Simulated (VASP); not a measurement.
# Cu4Sn3 (Cmcm) in VASP: a series of runs

Cu4Sn3 is run at these levels: PBE; tasks: relaxation of cell and atoms, single point.

Program: VASP 6.6.1. These are calculated values, not measurements. Logs are shortened: lines on timing, memory, paths and dates and some standing lists are left out, and cuts for length are marked.

## 1. The cell of the first run

It takes space group Cmcm (No. 63, orthorhombic). The conventional cell has a = 12.990 Å, b = 7.500 Å, c = 5.290 Å, α = 90.00°, β = 90.00°, γ = 90.00°. Cu (site symmetry 2/m) has 4 Cu at 2.65 to 2.83 Å and 6 Sn at 2.83 Å within 3.5 Å. Within 3.5 Å of Cu (site symmetry 2) lie 4 Cu at 2.65 to 2.83 Å and 6 Sn at 2.83 Å. Within 3.3 Å of Cu (site symmetry m2m) lie 5 Sn at 2.50 to 2.65 Å and 6 Cu at 2.83 Å. Within 3.3 Å of Sn (site symmetry m) lie 7 Cu at 2.50 to 2.83 Å. Within 3.3 Å of Sn (site symmetry m2m) lie 9 Cu at 2.50 to 2.83 Å.

## 2. Relaxation of cell and atoms, PBE

The input, INCAR:

```
  ALGO = Fast
  EDIFF = 1E-7
  EDIFFG = -0.08
  ENCUT = 600
  GGA = PE
  IBRION = 2
  ISIF = 3
  ISMEAR = 0
  LASPH = True
  LCHARG = False
  LREAL = False
  LWAVE = False
  NELM = 80
  NSW = 36
  PREC = Accurate
  SIGMA = 0.2
```

The input, KPOINTS:

```
k-points
0
Gamma
  3 3 3
```

The input, POSCAR:

```
Cu4Sn3
1.0
    6.4950000000     -3.7500000000      0.0000000000
    6.4950000000      3.7500000000      0.0000000000
    0.0000000000      0.0000000000      5.2900000000
Cu Sn
8 6
Direct
    0.0000000000      0.0000000000      0.0000000000
    0.0000000000      0.0000000000      0.5000000000
    0.3333300000      0.3333300000      0.5000000000
    0.3333300000      0.3333300000      0.0000000000
    0.6666700000      0.3333300000      0.7500000000
    0.3333300000      0.6666700000      0.2500000000
    0.6666700000      0.6666700000      0.0000000000
    0.6666700000      0.6666700000      0.5000000000
    0.0000000000      0.3333400000      0.7500000000
    0.6666600000      0.0000000000      0.7500000000
    0.3333300000      0.6666700000      0.7500000000
    0.0000000000      0.6666600000      0.2500000000
    0.3333400000      0.0000000000      0.2500000000
    0.6666700000      0.3333300000      0.2500000000
```

Potentials or basis: VASP PAW PBE potentials, release 64 (Cu, Sn_d).

Command:

```bash
cat potpaw_PBE.64/Cu/POTCAR potpaw_PBE.64/Sn_d/POTCAR > POTCAR
mpirun -np 1 vasp_std > vasp.out
```

OUTCAR:

```text
EDIFF = 1E-7
   EDIFFG = -0.08
   ENCUT = 600
   GGA = PE
   IBRION = 2
   ISIF = 3
   ISMEAR = 0
   LASPH = True
   LREAL = False
   NELM = 80
   NSW = 36
   PREC = Accurate

 ion  position               nearest neighbor table
   1  0.000  0.000  0.000-   2 2.65   2 2.65  14 2.83  11 2.83  12 2.83  13 2.83  10 2.83   9 2.83

   2  0.000  0.000  0.500-   1 2.65   1 2.65  14 2.83  11 2.83  12 2.83  13 2.83  10 2.83   9 2.83

   3  0.333  0.333  0.500-   4 2.65   4 2.65  13 2.83   9 2.83  10 2.83  12 2.83  14 2.83  11 2.83

   4  0.333  0.333  0.000-   3 2.65   3 2.65  13 2.83   9 2.83  10 2.83  12 2.83  14 2.83  11 2.83

   5  0.667  0.333  0.750-   9 2.50  10 2.50  11 2.50  14 2.65  14 2.65
   6  0.333  0.667  0.250-  12 2.50  13 2.50  14 2.50  11 2.65  11 2.65
   7  0.667  0.667  0.000-   8 2.65   8 2.65  12 2.83  10 2.83  13 2.83   9 2.83  14 2.83  11 2.83

   8  0.667  0.667  0.500-   7 2.65   7 2.65  12 2.83  10 2.83  13 2.83   9 2.83  14 2.83  11 2.83

   9  0.000  0.333  0.750-   5 2.50   4 2.83   3 2.83   7 2.83   8 2.83   2 2.83   1 2.83  12 3.64
                            12 3.64  14 3.64  14 3.64  13 3.64  13 3.64
  10  0.667  0.000  0.750-   5 2.50   7 2.83   8 2.83   4 2.83   3 2.83   2 2.83   1 2.83  13 3.64
                            13 3.64  14 3.64  14 3.64  12 3.64  12 3.64
  11  0.333  0.667  0.750-   5 2.50   6 2.65   6 2.65   2 2.83   1 2.83   4 2.83   7 2.83   8 2.83
                             3 2.83  13 3.64  12 3.64  12 3.64  13 3.64  14 3.64  14 3.64
  12  0.000  0.667  0.250-   6 2.50   7 2.83   8 2.83   4 2.83   3 2.83   2 2.83   1 2.83   9 3.64
                             9 3.64  11 3.64  11 3.64  10 3.64  10 3.64
  13  0.333  0.000  0.250-   6 2.50   4 2.83   3 2.83   7 2.83   8 2.83   2 2.83   1 2.83  10 3.64
                            10 3.64  11 3.64  11 3.64   9 3.64   9 3.64
  14  0.667  0.333  0.250-   6 2.50   5 2.65   5 2.65   2 2.83   1 2.83   4 2.83   7 2.83   8 2.83
                             3 2.83  10 3.64   9 3.64   9 3.64  10 3.64  11 3.64  11 3.64

  LATTYP: Found a base centered orthorhombic cell.
 ALAT       =     7.5000000000
 B/A-ratio  =     1.7320000000
 C/A-ratio  =     0.7053333333

  Lattice vectors:

 A1 = (  -6.4950000000,  -3.7500000000,   0.0000000000)
 A2 = (   6.4950000000,  -3.7500000000,   0.0000000000)
 A3 = (   0.0000000000,   0.0000000000,   5.2900000000)

Analysis of symmetry for initial positions (statically):
=====================================================================
 Subroutine PRICEL returns:
 Original cell was already a primitive cell.

 Routine SETGRP: Setting up the symmetry group for a
 base centered orthorhombic supercell.

 Subroutine GETGRP returns: Found  8 space group operations
 (whereof  4 operations were pure point group operations)
 out of a pool of  8 trial point group operations.

The static configuration has the point symmetry C_2h.
 The point group associated with its full space group is D_2h.

Analysis of symmetry for dynamics (positions and initial velocities):
=====================================================================
 Subroutine PRICEL returns:
 Original cell was already a primitive cell.

 Routine SETGRP: Setting up the symmetry group for a
 base centered orthorhombic supercell.

 Subroutine GETGRP returns: Found  8 space group operations
 (whereof  4 operations were pure point group operations)
 out of a pool of  8 trial point group operations.

The dynamic configuration has the point symmetry C_2h.
 The point group associated with its full space group is D_2h.

 Subroutine INISYM returns: Found  8 space group operations
 (whereof  4 operations are pure point group operations),
 and found     1 'primitive' translations

----------------------------------------------------------------------------------------

                                     Primitive cell

  volume of cell :     257.6891

  direct lattice vectors                    reciprocal lattice vectors
     6.495000000 -3.750000000  0.000000000     0.076982294 -0.133333333  0.000000000
     6.495000000  3.750000000  0.000000000     0.076982294  0.133333333  0.000000000
     0.000000000  0.000000000  5.290000000     0.000000000  0.000000000  0.189035917

  length of vectors
     7.499834998  7.499834998  5.290000000     0.153961201  0.153961201  0.189035917

  position of ions in fractional coordinates (direct lattice)
     0.000000000  0.000000000  0.000000000
     0.000000000  0.000000000  0.500000000
     0.333330000  0.333330000  0.500000000
     0.333330000  0.333330000  0.000000000
     0.666670000  0.333330000  0.750000000
     0.333330000  0.666670000  0.250000000
     0.666670000  0.666670000  0.000000000
     0.666670000  0.666670000  0.500000000
     0.000000000  0.333340000  0.750000000
     0.666660000  0.000000000  0.750000000
     0.333330000  0.666670000  0.750000000
     0.000000000  0.666660000  0.250000000
     0.333340000  0.000000000  0.250000000
     0.666670000  0.333330000  0.250000000

  ion indices of the primitive-cell ions
   primitive index   ion index
                 1           1
                 2           2
                 3           3
                 4           4
                 5           5
                 6           6
                 7           7
                 8           8
                 9           9
                10          10
                11          11
                12          12
                13          13
                14          14

----------------------------------------------------------------------------------------

 KPOINTS: k-points

Automatic generation of k-mesh.
 Grid dimensions read from file:
 generate k-points for:    3    3    3

 Generating k-lattice:

  Cartesian coordinates                     Fractional coordinates (reciprocal lattice)
     0.025660765 -0.044444444  0.000000000     0.333333333  0.000000000  0.000000000
     0.025660765  0.044444444  0.000000000     0.000000000  0.333333333  0.000000000
     0.000000000  0.000000000  0.063011972     0.000000000  0.000000000  0.333333333

  Length of vectors
     0.051320400  0.051320400  0.063011972

  Shift w.r.t. Gamma in fractional coordinates (k-lattice)
     0.000000000  0.000000000  0.000000000

 Subroutine IBZKPT returns following result:
 ===========================================

 Found      8 irreducible k-points:

 Following reciprocal coordinates:
            Coordinates               Weight
  0.000000  0.000000  0.000000      1.000000
  0.333333 -0.000000  0.000000      4.000000
  0.333333  0.333333  0.000000      2.000000
 -0.333333  0.333333  0.000000      2.000000
  0.000000  0.000000  0.333333      2.000000
  0.333333 -0.000000  0.333333      8.000000
  0.333333  0.333333  0.333333      4.000000
 -0.333333  0.333333  0.333333      4.000000
   k-points           NKPTS =      8   k-points in BZ     NKDIM =      8   number of bands    NBANDS=    103
   number of dos      NEDOS =    301   number of ions     NIONS =     14
   total plane-waves  NPLWV = 151200
   dimension x,y,z NGX =    60 NGY =   60 NGZ =   42
   dimension x,y,z NGXF=   120 NGYF=  120 NGZF=   84
   ions per type =               8   6
   NGX,Y,Z   is equivalent  to a cutoff of  13.30, 13.30, 13.20 a.u.
   NGXF,Y,Z  is equivalent  to a cutoff of  26.60, 26.60, 26.40 a.u.
 SYSTEM =  unknown system
   PREC   = accura    normal or accurate (medium, high low for compatibility)
   ISTART =      0    job   : 0-new  1-cont  2-samecut
   ICHARG =      2    charge: 1-file 2-atom 10-const
   ISPIN  =      1    spin polarized calculation?
   LNONCOLLINEAR =      F non collinear calculations
   LSORBIT =      F    spin-orbit coupling
   LASPH  =      T    aspherical Exc in radial PAW
   ENCUT  =  600.0 eV  44.10 Ry    6.64 a.u.  14.98 14.98 10.57*2*pi/ulx,y,z
   NELM   =     80;   NELMIN=  2; NELMDL= -5     # of ELM steps
   EDIFF  = 0.1E-06   stopping-criterion for ELM
   LREAL  =      F    real-space projection
   EDIFFG = -.8E-01   stopping-criterion for IOM
   NSW    =     36    number of steps for IOM
   IBRION =      2    ionic relax: 0-MD 1-quasi-New 2-CG
   NFREE  =      1    steps in history (QN), initial steepest desc. (CG)
   ISIF   =      3    stress and relaxation
   ISYM   =      2    0-nonsym 1-usesym 2-fastsym
   POTIM  = 0.5000    time-step for ionic-motion
   TEBEG  =    0.0;   TEEND  =   0.0 temperature during run
   PSTRESS=    0.0 pullay stress
   NELECT =     172.0000    total number of electrons
   NUPDOWN=      -1.0000    fix difference up-down
   EMIN   =  10.00;   EMAX   =-10.00  energy-range for DOS
   EFERMI =   0.00;   METHOD = LEGACY
   ISMEAR =     0;   SIGMA  =   0.20  broadening in eV -4-tet -1-fermi 0-gaus
   EFERMI_NEDOS =   21; number of points for ismear=-14 and -15
   IALGO  =     68    algorithm
   IMIX   =      4    mixing-type and parameters
     AMIX     =   0.40;   BMIX     =  1.00
     AMIX_MAG =   1.60;   BMIX_MAG =  1.00
  volume/ion in A,a.u.               =      18.41       124.21
  Fermi-wavevector in a.u.,A,eV,Ry     =   1.430712  2.703654 27.850274  2.046937
  Thomas-Fermi vector in A             =   2.550528
   LORBIT       =      0    0 simple, 1 ext, 2 COOP (PROOUT), +10 PAW based schemes
   GGA     = PE    functional components
   LHFCALC =     F    Hartree Fock is set to
   AEXX    =    0.0000 exact exchange contribution
   IVDW    =     0    specifies the selected vdW correction
   LEPSILON=     F    determine dielectric tensor
   LRPA    =     F    only Hartree local field effects (RPA)
 conjugate gradient relaxation of ions
 non-spin polarized calculation
 RMM-DIIS sequential band-by-band and
 Gauss-broadening in eV      SIGMA  =   0.20
  energy-cutoff  :      600.00
  volume of cell :      257.69
 maximum number of plane-waves:      8612
   NGX = 29   NGY = 29   NGZ = 21

--------------------------------------- Ionic step        1  -------------------------------------------

 number of electron     172.0000059 magnetization

 Free energy of the ion-electron system (eV)
  ---------------------------------------------------
  ext. energy  EPLUGINS =         0.00000000
  ---------------------------------------------------
  free energy    TOTEN  =       -51.96221721 eV

  energy without entropy =      -51.89770856  energy(sigma->0) =      -51.92996288

------------------------ aborting loop because EDIFF is reached ----------------------------------------

  FORCE on cell =-STRESS in cart. coord.  units (eV):
  Direction    XX          YY          ZZ          XY          YZ          ZX
  --------------------------------------------------------------------------------------
  -------------------------------------------------------------------------------------
  Total        3.6555580      4.3194435     -3.3122493      0.0000000      0.0000000      0.0000000
  in kB       22.7283638     26.8560596    -20.5938482      0.0000000      0.0000000      0.0000000
  external PRESSURE =       9.6635251 kB  Pullay stress =       0.0000000 kB
[... 125 lines left out ...]
  FREE ENERGIE OF THE ION-ELECTRON SYSTEM (eV)
  ---------------------------------------------------
  free  energy   TOTEN  =       -52.6469615557 eV

  energy  without entropy=      -52.5805615110  energy(sigma->0) =      -52.61376153

[... ionic steps 4 to 11 ...]

--------------------------------------- Ionic step       12  -------------------------------------------

 number of electron     172.0000057 magnetization

------------------------ aborting loop because EDIFF is reached ----------------------------------------
[... 91 lines left out ...]
--------------------------------------- Ionic step       14  -------------------------------------------

 number of electron     172.0000062 magnetization

 Free energy of the ion-electron system (eV)
  ---------------------------------------------------
  ext. energy  EPLUGINS =         0.00000000
  ---------------------------------------------------
  free energy    TOTEN  =       -53.02606985 eV

  energy without entropy =      -52.96990672  energy(sigma->0) =      -52.99798828

 E-fermi :   8.2311     XC(G=0): -11.2797

 val. band max:        8.1961722015   @ k =   0.3333  -0.0000   0.0000
 cond. band min:       8.3954835499   @ k =   0.0000   0.0000   0.0000
 fundamental gap:      0.1993113484
 Fermi energy:         8.2311116193

 k-point     1 :       0.0000    0.0000    0.0000
  band No.  band energies     occupation
      1     -13.3944      2.00000
      2     -13.3759      2.00000
      3     -13.3547      2.00000
      4     -13.3484      2.00000
      5     -13.3446      2.00000
      6     -13.3438      2.00000
[... 797 lines left out ...]
     97      11.1581      0.00000
     98      13.2173      0.00000
 [bands above 98 left out]

------------------------ aborting loop because EDIFF is reached ----------------------------------------

  FORCE on cell =-STRESS in cart. coord.  units (eV):
  Direction    XX          YY          ZZ          XY          YZ          ZX
  --------------------------------------------------------------------------------------
  -------------------------------------------------------------------------------------
  Total        0.1979494     -0.3628904      0.0901974      0.0000000      0.0000000      0.0000000
  in kB        1.2488963     -2.2895368      0.5690709      0.0000000      0.0000000      0.0000000
  external PRESSURE =      -0.1571899 kB  Pullay stress =       0.0000000 kB
[... 29 lines left out ...]
  FREE ENERGIE OF THE ION-ELECTRON SYSTEM (eV)
  ---------------------------------------------------
  free  energy   TOTEN  =       -53.0260698505 eV

  energy  without entropy=      -52.9699067158  energy(sigma->0) =      -52.99798828

 reached required accuracy - stopping structural energy minimisation
```

Wall time 50 min (1 thread of AMD EPYC 9R45 (Zen 5), shared host); peak memory 0.49 GiB.

Results:

* Free energy: -53.0261 eV
* Relaxed volume: 18.14 Å³/atom
* Relaxed cell: a = 7.497 Å, b = 7.497 Å, c = 5.218 Å, α = 90.00°, β = 90.00°, γ = 60.00°
* Space group after relaxing (to 0.1 Å): Cmcm (No. 63)
* Energy gained by relaxing: 76.0 meV/atom
* Ionic steps: 14
* Pressure after relaxing: 0.0 GPa
* Largest force after relaxing: 0.069 eV/Å
* Band gap on the k mesh: zero (bands 86 and 87 overlap by 1.95 eV)

Forces on the atoms (eV/Å):
```
Cu   0.000  0.000  0.000
Cu   0.000  0.000  0.000
Cu   0.013  0.000  0.000
Cu   0.013  0.000  0.000
Cu   0.000 -0.009  0.000
Cu   0.000  0.009  0.000
Cu  -0.013  0.000  0.000
Cu  -0.013  0.000  0.000
Sn   0.008 -0.004  0.000
Sn  -0.008 -0.004  0.000
Sn   0.000 -0.069  0.000
Sn  -0.008  0.004  0.000
Sn   0.008  0.004  0.000
Sn   0.000  0.069  0.000
```

Stress tensor (GPa, compression positive):
```
 0.12  0.00  0.00
 0.00 -0.23  0.00
 0.00  0.00  0.06
```

Step by step:
| step | energy change (eV) | largest force (eV/Å) | pressure (GPa) | volume (Å³) |
| --- | --- | --- | --- | --- |
| 1 | 0.0000 | 1.6720 | 0.97 | 257.69 |
| 2 | -0.6012 | 0.7464 | -1.58 | 261.80 |
| 3 | -0.6847 | 0.3372 | -2.42 | 264.02 |
| 4 | -0.8461 | 0.4366 | 0.47 | 253.26 |
| 5 | -0.8489 | 0.4575 | 0.97 | 251.72 |
| 6 | -0.9309 | 0.3953 | 0.59 | 252.15 |
| 7 | -0.9627 | 0.3050 | 0.28 | 252.63 |
| 8 | -1.0169 | 0.1590 | -0.35 | 254.55 |
| 9 | -1.0362 | 0.1657 | -0.90 | 256.55 |
| 10 | -1.0394 | 0.1630 | 1.04 | 250.91 |
| 11 | -1.0495 | 0.1641 | 0.12 | 253.49 |
| 12 | -1.0540 | 0.1252 | 0.08 | 253.60 |
| 13 | -1.0601 | 0.1062 | -0.01 | 253.92 |
| 14 | -1.0639 | 0.0688 | -0.02 | 253.94 |

Final structure:
```
Cu Sn
1.0
     6.49208   -3.74848    0.00000
     6.49208    3.74848    0.00000
     0.00000    0.00000    5.21759
Cu Sn
8 6
Direct
  0.00000 0.00000 0.00000
  0.00000 0.00000 0.50000
  0.34723 0.34723 0.50000
  0.34723 0.34723 0.00000
  0.68491 0.31509 0.75000
  0.31509 0.68491 0.25000
  0.65277 0.65277 0.00000
  0.65277 0.65277 0.50000
  0.03305 0.33596 0.75000
  0.66404 0.96695 0.75000
  0.30972 0.69028 0.75000
  0.96695 0.66404 0.25000
  0.33596 0.03305 0.25000
  0.69028 0.30972 0.25000
```

Caveat: the k points lie up to 0.40 Å⁻¹ apart in the final cell, too coarse for converged energies and pressures of a metal; spin-orbit coupling is left out, which moves the levels of the heavy elements; the relaxation stopped at a loose force limit of 0.08 eV/Å, so its end isn't a converged minimum.

## 3. Single point, PBE

This run uses another cell than the first one, of 18.05 Å³/atom.

The input, INCAR:

```
PREC = Accurate
ENCUT = 520
EDIFF = 1E-7
ISMEAR = 0
SIGMA = 0.1
LREAL = False
LASPH = True
NELM = 60
ALGO = Fast
ISIF = 2
LWAVE = False
LCHARG = True
GGA = PE
LVHAR = True
NBANDS = 99
KPAR = 4
```

The input, KPOINTS:

```
Automatic mesh
0
Gamma
  6 6 6
```

The input, POSCAR:

```
Cu4Sn3
1.0
    6.4319786947     -3.7015105485      0.0000000000
    6.4319786947      3.7015105485      0.0000000000
    0.0000000000      0.0000000000      5.3064438930
Cu Sn
8 6
Direct
    0.0000000000      0.0000000000      0.5000000000
    0.0000000000      0.0000000000      0.0000000000
    0.3471352211      0.3471352211      0.0000000000
    0.3471352211      0.3471352211      0.5000000000
    0.6845466940      0.3154533060      0.2500000000
    0.3154533060      0.6845466940      0.7500000000
    0.6528647789      0.6528647789      0.5000000000
    0.6528647789      0.6528647789      0.0000000000
    0.0352153969      0.3328245070      0.2500000000
    0.6671754930      0.9647846031      0.2500000000
    0.3107490175      0.6892509825      0.2500000000
    0.9647846031      0.6671754930      0.7500000000
    0.3328245070      0.0352153969      0.7500000000
    0.6892509825      0.3107490175      0.7500000000
```

Potentials or basis: VASP PAW PBE potentials, release 64 (Cu, Sn_d).

Command:

```bash
cat potpaw_PBE.64/Cu/POTCAR potpaw_PBE.64/Sn_d/POTCAR > POTCAR
mpirun -np 4 vasp_std > vasp.out
```

Run time: 30 min. Hardware: 4 MPI ranks of Oxide Virtual Turin-like, shared host; peak memory 0.96 GiB.

It converged, with:

* Free energy: -52.7111 eV
* Pressure: 0.2 GPa
* Largest force: 0.011 eV/Å
* Band gap on the k mesh: zero (bands 86 and 87 overlap by 2.28 eV)

Forces on the atoms (eV/Å):
```
Cu   0.000  0.000  0.000
Cu   0.000  0.000  0.000
Cu  -0.004  0.000  0.000
Cu  -0.004  0.000  0.000
Cu   0.000  0.011  0.000
Cu   0.000 -0.011  0.000
Cu   0.004  0.000  0.000
Cu   0.004  0.000  0.000
Sn   0.009 -0.002  0.000
Sn  -0.009 -0.002  0.000
Sn   0.000  0.004  0.000
Sn  -0.009  0.002  0.000
Sn   0.009  0.002  0.000
Sn   0.000 -0.004  0.000
```

Levels at points of the mesh, in eV from the Fermi level:
```csv
k point,band 84,band 85,band 86,band 87,band 88,band 89
"(0.00, 0.00, 0.00)",-0.35,-0.22,-0.13,0.08,0.09,0.10
"(0.50, 0.00, 0.00)",-1.67,-1.64,-1.26,0.00,1.18,1.26
"(0.50, 0.50, 0.00)",-1.79,-1.79,-1.24,0.18,1.30,1.56
"(0.00, 0.00, 0.50)",-2.12,1.00,1.00,1.97,1.97,2.08
"(0.50, 0.00, 0.50)",-1.04,-0.76,-0.76,-0.16,-0.16,0.97
"(0.50, 0.50, 0.50)",-0.99,-0.89,-0.89,0.00,0.00,0.90
```

Caveat: spin-orbit coupling is left out, which moves the levels of the heavy elements.

The gap in the log of VASP goes by the Fermi energy; the results here count the filled bands.